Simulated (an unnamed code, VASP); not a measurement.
# Pt: VASP beside the unnamed code

```
Pt
1.0
     5.53778    0.00000    0.00000
    -2.76889    4.79586    0.00000
     0.00000    0.00000   23.78236
Pt
15
Direct
  0.33333 0.16667 0.35741
  0.33333 0.66667 0.35741
  0.83333 0.16667 0.35741
  0.83333 0.66667 0.35741
  0.16667 0.33333 0.45247
  0.16667 0.83333 0.45247
  0.66667 0.33333 0.45247
  0.66667 0.83333 0.45247
  0.00517 0.00259 0.55044
  0.00000 0.50000 0.54886
  0.49741 0.00259 0.55044
  0.49741 0.49483 0.55044
  0.33286 0.66643 0.64303
  0.83357 0.16714 0.64303
  0.83357 0.66643 0.64303
```

Change from the starting cell: Pt vacancy.

Alike in both runs: task single point; functional PBE; k mesh 12 × 12 × 1; occupations gaussian, width 0.1 eV; no spin polarisation.

|  | VASP | unnamed code |
| --- | --- | --- |
| version | VASP 6.6.1 | unnamed code |
| potentials or method | VASP PAW PBE potentials, release 64 (Pt) | scalar-relativistic, plane waves, PAW |
| plane-wave cutoff (eV) | 400 | 420 |
| valence electrons in the cell | 150 | 270 |

```tsv
	VASP	unnamed code	unnamed code less VASP
gap on the k mesh at the Fermi level (eV)	none	none	-
rms of the force components (eV/Å)	0.249	0.255	+0.0063
```

Atom by atom the forces differ by 0.010 eV/Å (rms over components). A gap of «none» marks a metal or a gap that the smearing closes. With one functional, cell and mesh, what is left measures potentials, basis and numerics. VASP's potentials hold 150 valence electrons a cell and the unnamed code's 270, so a difference there can come from the potentials and not from the codes. The unnamed code's warnings: published levels not confirmed, xc potential rough in thin density.

Spin-orbit coupling is off throughout.

Run times:

- unnamed code: 78 s of wall time on 4 threads of an Arm Neoverse V2, started by `dft run input.yaml --threads 4 --pin off --max-ram 8847MiB --backend cpu --events-out ev --progress --plain --runs-dir out`.

Each run was timed once on a shared host, so it is rough. A time includes anything else that the run computed. The unnamed code was a development build.
